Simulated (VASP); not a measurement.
# Ni (Fm-3m) in VASP: a series of runs

The runs below take Ni through single point, with LDA.

Everything below comes from runs of VASP 6.6.1. Logs are shortened: lines on timing, memory, paths and dates and some standing lists are left out, and cuts for length are marked.

## 1. The cell of the first run

The structure is cubic, space group Fm-3m (No. 225). The conventional cell has a = 3.570 Å, b = 3.570 Å, c = 3.570 Å, α = 90.00°, β = 90.00°, γ = 90.00°. Ni (site symmetry m-3m) has 12 Ni at 2.52 Å within 3.3 Å.

## 2. Single point, LDA (volume scaled by 1.04)

INCAR reads:

```
  PREC = Accurate
  ENCUT = 520
  EDIFF = 1E-6
  ISMEAR = -1
  SIGMA = 0.1
  LREAL = False
  LASPH = True
  NELM = 60
  ALGO = Normal
  ISIF = 2
  LWAVE = False
  LCHARG = False
  NBANDS = 11
```

KPOINTS reads:

```
Automatic mesh
0
Gamma
  16 16 16
```

POSCAR reads:

```
Ni
1.0
    0.0000000000      1.7851210142      1.7851210142
    1.7851210142      0.0000000000      1.7851210142
    1.7851210142      1.7851210142      0.0000000000
Ni
1
Direct
    0.0000000000      0.0000000000      0.0000000000
```

Potentials or basis: VASP PAW LDA potentials, release 64 (Ni).

Launch:

```
$ cat potpaw_LDA.64/Ni/POTCAR > POTCAR
$ mpirun -np 1 vasp_std > vasp.out
```

OUTCAR:

```text
PREC = Accurate
   ENCUT = 520
   EDIFF = 1E-6
   ISMEAR = -1
   LREAL = False
   LASPH = True
   NELM = 60
   ISIF = 2

 ion  position               nearest neighbor table
   1  0.000  0.000  0.000-

  LATTYP: Found a face centered cubic cell.
 ALAT       =     3.5702420284

  Lattice vectors:

 A1 = (   0.0000000000,   1.7851210142,   1.7851210142)
 A2 = (   1.7851210142,   0.0000000000,   1.7851210142)
 A3 = (   1.7851210142,   1.7851210142,   0.0000000000)

Analysis of symmetry for initial positions (statically):
=====================================================================
 Subroutine PRICEL returns:
 Original cell was already a primitive cell.

 Routine SETGRP: Setting up the symmetry group for a
 face centered cubic supercell.

 Subroutine GETGRP returns: Found 48 space group operations
 (whereof 48 operations were pure point group operations)
 out of a pool of 48 trial point group operations.

The static configuration has the point symmetry O_h .

Analysis of symmetry for dynamics (positions and initial velocities):
=====================================================================
 Subroutine PRICEL returns:
 Original cell was already a primitive cell.

 Routine SETGRP: Setting up the symmetry group for a
 face centered cubic supercell.

 Subroutine GETGRP returns: Found 48 space group operations
 (whereof 48 operations were pure point group operations)
 out of a pool of 48 trial point group operations.

The dynamic configuration has the point symmetry O_h .

 Subroutine INISYM returns: Found 48 space group operations
 (whereof 48 operations are pure point group operations),
 and found     1 'primitive' translations

----------------------------------------------------------------------------------------

                                     Primitive cell

  volume of cell :      11.3771

  direct lattice vectors                    reciprocal lattice vectors
     0.000000000  1.785121014  1.785121014    -0.280093056  0.280093056  0.280093056
     1.785121014  0.000000000  1.785121014     0.280093056 -0.280093056  0.280093056
     1.785121014  1.785121014  0.000000000     0.280093056  0.280093056 -0.280093056

  length of vectors
     2.524542349  2.524542349  2.524542349     0.485135404  0.485135404  0.485135404

  position of ions in fractional coordinates (direct lattice)
     0.000000000  0.000000000  0.000000000

  ion indices of the primitive-cell ions
   primitive index   ion index
                 1           1

[... 73 lines left out ...]
   EDIFFG = 0.1E-04   stopping-criterion for IOM
   NSW    =      0    number of steps for IOM
   IBRION =     -1    ionic relax: 0-MD 1-quasi-New 2-CG
   NFREE  =      0    steps in history (QN), initial steepest desc. (CG)
   ISIF   =      2    stress and relaxation
   ISYM   =      2    0-nonsym 1-usesym 2-fastsym
   POTIM  = 0.5000    time-step for ionic-motion
   TEBEG  =    0.0;   TEEND  =   0.0 temperature during run
   PSTRESS=    0.0 pullay stress
   NELECT =      10.0000    total number of electrons
   NUPDOWN=      -1.0000    fix difference up-down
   EMIN   =  10.00;   EMAX   =-10.00  energy-range for DOS
   EFERMI =   0.00;   METHOD = LEGACY
   ISMEAR =    -1;   SIGMA  =   0.10  broadening in eV -4-tet -1-fermi 0-gaus
   EFERMI_NEDOS =   21; number of points for ismear=-14 and -15
   IALGO  =     38    algorithm
   IMIX   =      4    mixing-type and parameters
     AMIX     =   0.40;   BMIX     =  1.00
     AMIX_MAG =   1.60;   BMIX_MAG =  1.00
  volume/ion in A,a.u.               =      11.38        76.78
  Fermi-wavevector in a.u.,A,eV,Ry     =   1.568185  2.963439 33.459485  2.459203
  Thomas-Fermi vector in A             =   2.670253
   LORBIT       =      0    0 simple, 1 ext, 2 COOP (PROOUT), +10 PAW based schemes
   GGA     = CA    functional components
   LHFCALC =     F    Hartree Fock is set to
   AEXX    =    0.0000 exact exchange contribution
   IVDW    =     0    specifies the selected vdW correction
   LEPSILON=     F    determine dielectric tensor
   LRPA    =     F    only Hartree local field effects (RPA)
 non-spin polarized calculation
  energy-cutoff  :      520.00
  volume of cell :       11.38
 maximum number of plane-waves:       331
   NGX =  9   NGY =  9   NGZ =  9

 number of electron      10.0000000 magnetization

 Free energy of the ion-electron system (eV)
  ---------------------------------------------------
  ext. energy  EPLUGINS =         0.00000000
  ---------------------------------------------------
  free energy    TOTEN  =        -6.47501288 eV

  energy without entropy =       -6.38143229  energy(sigma->0) =       -6.42822258

 E-fermi :   8.2679     XC(G=0): -13.3485

 val. band max:        8.2663172245   @ k =   0.4375   0.3125   0.0000
 cond. band min:       8.2784850327   @ k =   0.5000   0.2500   0.0000
 fundamental gap:      0.0121678082
 Fermi energy:         8.2678766361

 k-point     1 :       0.0000    0.0000    0.0000
  band No.  band energies     occupation
      1      -0.2550      2.00000
      2       6.4918      2.00000
      3       6.4918      2.00000
      4       6.4918      2.00000
      5       7.5457      1.99854
      6       7.5457      1.99854
      7      31.8001      0.00000
      8      35.2336      0.00000
      9      35.2336      0.00000
     10      35.2336      0.00000
     11      38.1276      0.00000
[... 309 lines left out ...]
 k-point    24 :      -0.0625    0.0625    0.0000
  band No.  band energies     occupation
      1       0.1370      2.00000
      2       6.3829      2.00000
      3       6.5722      2.00000
      4       6.5882      2.00000
      5       7.4651      1.99935
      6       7.5607      1.99830
      7      30.3583      0.00000
      8      31.7811      0.00000
      9      34.0788      0.00000
     10      35.8036      0.00000
     11      38.2964      0.00000

 [... further k-points ...]
[... 5 lines left out ...]
  --------------------------------------------------------------------------------------
  -------------------------------------------------------------------------------------
  Total       -1.6786004     -1.6786004     -1.6786004     -0.0000000      0.0000000      0.0000000
  in kB     -236.3877264   -236.3877264   -236.3877264     -0.0000000      0.0000000      0.0000000
  external PRESSURE =    -236.3877264 kB  Pullay stress =       0.0000000 kB

 VOLUME and BASIS-vectors are now :
 -----------------------------------------------------------------------------
  energy-cutoff  :      520.00
  volume of cell :       11.38
      direct lattice vectors                 reciprocal lattice vectors
     0.000000000  1.785121014  1.785121014    -0.280093056  0.280093056  0.280093056
     1.785121014  0.000000000  1.785121014     0.280093056 -0.280093056  0.280093056
     1.785121014  1.785121014  0.000000000     0.280093056  0.280093056 -0.280093056

 POSITION                                       TOTAL-FORCE (eV/Angst)
 -----------------------------------------------------------------------------------
      0.00000      0.00000      0.00000         0.000000      0.000000      0.000000
 -----------------------------------------------------------------------------------
    total drift:                                0.000000      0.000000      0.000000

  FREE ENERGIE OF THE ION-ELECTRON SYSTEM (eV)
  ---------------------------------------------------
  free  energy   TOTEN  =        -6.4750128754 eV

  energy  without entropy=       -6.3814322943  energy(sigma->0) =       -6.42822258
```

OSZICAR:

```text
N       E                     dE             d eps       ncg     rms          rms(c)
DAV:   1     0.280744327518E+02    0.28074E+02   -0.49425E+03  3255   0.124E+03
DAV:   2    -0.665100263732E+01   -0.34725E+02   -0.32975E+02  3289   0.172E+02
DAV:   3    -0.759381925909E+01   -0.94282E+00   -0.93147E+00  3623   0.329E+01
DAV:   4    -0.760160971086E+01   -0.77905E-02   -0.77880E-02  3534   0.269E+00
DAV:   5    -0.760178080174E+01   -0.17109E-03   -0.17109E-03  3656   0.383E-01    0.963E+00
DAV:   6    -0.696047204316E+01    0.64131E+00   -0.18375E+01  3781   0.594E+01    0.669E+00
DAV:   7    -0.649498190043E+01    0.46549E+00   -0.36831E+00  3781   0.246E+01    0.146E+00
DAV:   8    -0.647754915300E+01    0.17433E-01   -0.24387E-02  4572   0.144E+00    0.451E-01
DAV:   9    -0.647501989505E+01    0.25293E-02   -0.24934E-03  4617   0.337E-01    0.549E-02
DAV:  10    -0.647500826767E+01    0.11627E-04   -0.43665E-05  4459   0.484E-02    0.434E-02
DAV:  11    -0.647501288458E+01   -0.46169E-05   -0.23650E-06  3525   0.159E-02    0.217E-03
DAV:  12    -0.647501287545E+01    0.91327E-08   -0.40924E-08  1739   0.181E-03
   1 F= -.64750129E+01 E0= -.64282226E+01  d E =-.935806E-01
```

Wall time 15 s (1 thread of Intel Xeon Platinum 8259CL at 2.50GHz (Skylake/Cascade Lake), shared host); peak memory 0.13 GiB.

What came out:

- Free energy: -6.4750 eV
- Pressure: -23.6 GPa
- Band gap on the k mesh: zero (band 5 reaches 8.39 eV, above the bottom of band 6 at 7.51 eV)

Caveat: the run has no spin polarisation. Spin polarisation is off, so any magnetic state and its effect on volume and gap are missing.

## 3. Single point, LDA (volume scaled by 1.1)

INCAR reads:

```
SYSTEM = Ni
PREC     = Accurate       ! precision mode
ENCUT    = 520            ! plane-wave cutoff, eV
EDIFF    = 1E-6           ! SCF threshold, eV
ISMEAR   = -1             ! smearing method
SIGMA    = 0.1            ! smearing width, eV
LREAL    = .FALSE.        ! projectors in reciprocal space
LASPH    = .TRUE.         ! aspherical terms in the spheres
NELM     = 80             ! most SCF steps
ALGO     = Normal         ! electronic algorithm
ISIF     = 2              ! what is computed and relaxed
LWAVE    = .FALSE.        ! write WAVECAR
LCHARG   = .FALSE.        ! write CHGCAR
NBANDS   = 11             ! bands
```

KPOINTS reads:

```
Automatic mesh
0
G
  16 16 16
  0 0 0
```

POSCAR reads:

```
Ni
1.0
    0.0000000000      1.8188104652      1.8188104652
    1.8188104652      0.0000000000      1.8188104652
    1.8188104652      1.8188104652      0.0000000000
Ni
1
Direct
    0.0000000000      0.0000000000      0.0000000000
```

Potentials or basis: VASP PAW LDA potentials, release 64 (Ni).

Launch:

```
$ cat potpaw_LDA.64/Ni/POTCAR > POTCAR
$ mpirun -np 1 vasp_std > vasp.out
```

Wall time 16 s (1 thread of Intel Xeon Platinum 8259CL at 2.50GHz (Skylake/Cascade Lake), shared host); peak memory 0.13 GiB.

The run converged. Its results:

```yaml
Free_energy: -6.3651 eV
Pressure: -29.6 GPa
Band_gap_on_the_k_mesh: zero (band 5 reaches 7.63 eV, above the bottom of band 6 at 6.82 eV)
```

Levels at points of the mesh, in eV from the Fermi level:
| k point | band 1 | band 2 | band 3 | band 4 | band 5 | band 6 | band 7 | band 8 | band 9 | band 10 |
| --- | --- | --- | --- | --- | --- | --- | --- | --- | --- | --- |
| (0.00, 0.00, 0.00) | -8.15 | -1.64 | -1.64 | -1.64 | -0.67 | -0.67 | 23.06 | 26.06 | 26.06 | 26.06 |
| (0.50, 0.00, 0.00) | -3.92 | -1.66 | -1.66 | -0.04 | -0.04 | 0.08 | 5.37 | 21.62 | 23.05 | 23.05 |
| (0.50, 0.50, 0.00) | -3.71 | -3.21 | -0.04 | 0.11 | 0.11 | 2.57 | 8.68 | 14.04 | 14.04 | 18.86 |

Caveat: the run has no spin polarisation.

## 4. Single point, LDA (volume scaled by 1.25)

INCAR reads:

```
PREC = Accurate
ENCUT = 520
EDIFF = 1E-7
ISMEAR = -1
SIGMA = 0.1
LREAL = False
LASPH = True
NELM = 100
ALGO = Normal
ISIF = 2
LWAVE = False
LCHARG = False
GGA = CA
NBANDS = 11
```

KPOINTS reads:

```
Automatic mesh
0
Gamma
  16 16 16
```

POSCAR reads:

```
Ni
1.0
    0.0000000000      1.8979869428      1.8979869428
    1.8979869428      0.0000000000      1.8979869428
    1.8979869428      1.8979869428      0.0000000000
Ni
1
Direct
    0.0000000000      0.0000000000      0.0000000000
```

Potentials or basis: VASP PAW LDA potentials, release 64 (Ni).

Launch:

```
$ cat potpaw_LDA.64/Ni/POTCAR > POTCAR
$ mpirun -np 1 vasp_std > vasp.out
```

OUTCAR:

```text
PREC = Accurate
   ENCUT = 520
   EDIFF = 1E-7
   ISMEAR = -1
   LREAL = False
   LASPH = True
   NELM = 100
   ISIF = 2
   GGA = CA

 ion  position               nearest neighbor table
   1  0.000  0.000  0.000-

  LATTYP: Found a face centered cubic cell.
 ALAT       =     3.7959738856

  Lattice vectors:

 A1 = (   0.0000000000,   1.8979869428,   1.8979869428)
 A2 = (   1.8979869428,   0.0000000000,   1.8979869428)
 A3 = (   1.8979869428,   1.8979869428,   0.0000000000)

Analysis of symmetry for initial positions (statically):
=====================================================================
 Subroutine PRICEL returns:
 Original cell was already a primitive cell.

 Routine SETGRP: Setting up the symmetry group for a
 face centered cubic supercell.

 Subroutine GETGRP returns: Found 48 space group operations
 (whereof 48 operations were pure point group operations)
 out of a pool of 48 trial point group operations.

The static configuration has the point symmetry O_h .

Analysis of symmetry for dynamics (positions and initial velocities):
=====================================================================
 Subroutine PRICEL returns:
 Original cell was already a primitive cell.

 Routine SETGRP: Setting up the symmetry group for a
 face centered cubic supercell.

 Subroutine GETGRP returns: Found 48 space group operations
 (whereof 48 operations were pure point group operations)
 out of a pool of 48 trial point group operations.

The dynamic configuration has the point symmetry O_h .

 Subroutine INISYM returns: Found 48 space group operations
 (whereof 48 operations are pure point group operations),
 and found     1 'primitive' translations

----------------------------------------------------------------------------------------

                                     Primitive cell

  volume of cell :      13.6744
[... 105 lines left out ...]
   IMIX   =      4    mixing-type and parameters
     AMIX     =   0.40;   BMIX     =  1.00
     AMIX_MAG =   1.60;   BMIX_MAG =  1.00
  volume/ion in A,a.u.               =      13.67        92.28
  Fermi-wavevector in a.u.,A,eV,Ry     =   1.474931  2.787215 29.598393  2.175421
  Thomas-Fermi vector in A             =   2.589642
   LORBIT       =      0    0 simple, 1 ext, 2 COOP (PROOUT), +10 PAW based schemes
   GGA     = CA    functional components
   LHFCALC =     F    Hartree Fock is set to
   AEXX    =    0.0000 exact exchange contribution
   IVDW    =     0    specifies the selected vdW correction
   LEPSILON=     F    determine dielectric tensor
   LRPA    =     F    only Hartree local field effects (RPA)
 non-spin polarized calculation
  energy-cutoff  :      520.00
  volume of cell :       13.67
 maximum number of plane-waves:       381
   NGX =  9   NGY =  9   NGZ =  9

 number of electron      10.0000000 magnetization

 number of electron       9.9999992 magnetization

 Free energy of the ion-electron system (eV)
  ---------------------------------------------------
  ext. energy  EPLUGINS =         0.00000000
  ---------------------------------------------------
  free energy    TOTEN  =        -6.01886848 eV

  energy without entropy =       -5.91303624  energy(sigma->0) =       -5.96595236

 E-fermi :   5.9944     XC(G=0): -12.3077

 val. band max:        5.9942405472   @ k =  -0.3750   0.4375   0.0625
 cond. band min:       5.9969567169   @ k =   0.3750   0.1875   0.0625
 fundamental gap:      0.0027161698
 Fermi energy:         5.9944389161

 k-point     1 :       0.0000    0.0000    0.0000
  band No.  band energies     occupation
      1      -1.3558      2.00000
      2       4.6270      2.00000
      3       4.6270      2.00000
      4       4.6270      2.00000
      5       5.4273      1.99314
      6       5.4273      1.99314
      7      27.9644      0.00000
      8      30.0174      0.00000
      9      30.0174      0.00000
     10      30.0174      0.00000
     11      32.6276      0.00000
[... 309 lines left out ...]
 k-point    24 :      -0.0625    0.0625    0.0000
  band No.  band energies     occupation
      1      -1.0125      2.00000
      2       4.5468      2.00000
      3       4.6886      2.00000
      4       4.7009      2.00000
      5       5.3681      1.99620
      6       5.4394      1.99226
      7      26.0863      0.00000
      8      26.9027      0.00000
      9      29.3222      0.00000
     10      30.5093      0.00000
     11      32.8021      0.00000

 [... further k-points ...]
[... 5 lines left out ...]
  --------------------------------------------------------------------------------------
  -------------------------------------------------------------------------------------
  Total       -3.1212669     -3.1212669     -3.1212669      0.0000000      0.0000000      0.0000000
  in kB     -365.7057829   -365.7057829   -365.7057829      0.0000000      0.0000000      0.0000000
  external PRESSURE =    -365.7057829 kB  Pullay stress =       0.0000000 kB

 VOLUME and BASIS-vectors are now :
 -----------------------------------------------------------------------------
  energy-cutoff  :      520.00
  volume of cell :       13.67
      direct lattice vectors                 reciprocal lattice vectors
     0.000000000  1.897986943  1.897986943    -0.263437007  0.263437007  0.263437007
     1.897986943  0.000000000  1.897986943     0.263437007 -0.263437007  0.263437007
     1.897986943  1.897986943  0.000000000     0.263437007  0.263437007 -0.263437007

 POSITION                                       TOTAL-FORCE (eV/Angst)
 -----------------------------------------------------------------------------------
      0.00000      0.00000      0.00000        -0.000000      0.000000     -0.000000
 -----------------------------------------------------------------------------------
    total drift:                                0.000000      0.000000      0.000000

  FREE ENERGIE OF THE ION-ELECTRON SYSTEM (eV)
  ---------------------------------------------------
  free  energy   TOTEN  =        -6.0188684840 eV

  energy  without entropy=       -5.9130362405  energy(sigma->0) =       -5.96595236
```

stdout:

```text
POSCAR found type information on POSCAR Ni
 POSCAR found :  1 types and       1 ions
 scaLAPACK will be used
 LDA part: xc-table for (Slater(with rela. corr.)+CA(PZ))
 , standard interpolation
 POSCAR, INCAR and KPOINTS ok, starting setup
 FFT: planning ... GRIDC
 FFT: planning ... GRID_SOFT
 FFT: planning ... GRID
 WAVECAR not read
 entering main loop
```

It took 15 s on 1 thread of Intel Xeon Platinum 8259CL at 2.50GHz (Skylake/Cascade Lake), shared host; peak memory 0.13 GiB.

What came out:

| Property | Result |
| --- | --- |
| Free energy | -6.0189 eV |
| Pressure | -36.6 GPa |
| Band gap on the k mesh | zero (band 5 reaches 6.07 eV, above the bottom of band 6 at 5.40 eV) |

Levels at points of the mesh, in eV from the Fermi level:
```
           k point  band 3  band 4  band 5  band 6  band 7  band 8
(0.00, 0.00, 0.00)   -1.37   -1.37   -0.57   -0.57   21.97   24.02
(0.50, 0.00, 0.00)   -1.38   -0.05   -0.05    0.31    4.61   20.60
(0.50, 0.50, 0.00)   -0.05    0.07    0.07    2.53    7.67   12.97
```

Caveat: the run has no spin polarisation. Spin polarisation is off, so any magnetic state and its effect on volume and gap are missing.

(Continued in part 2 of 2.)
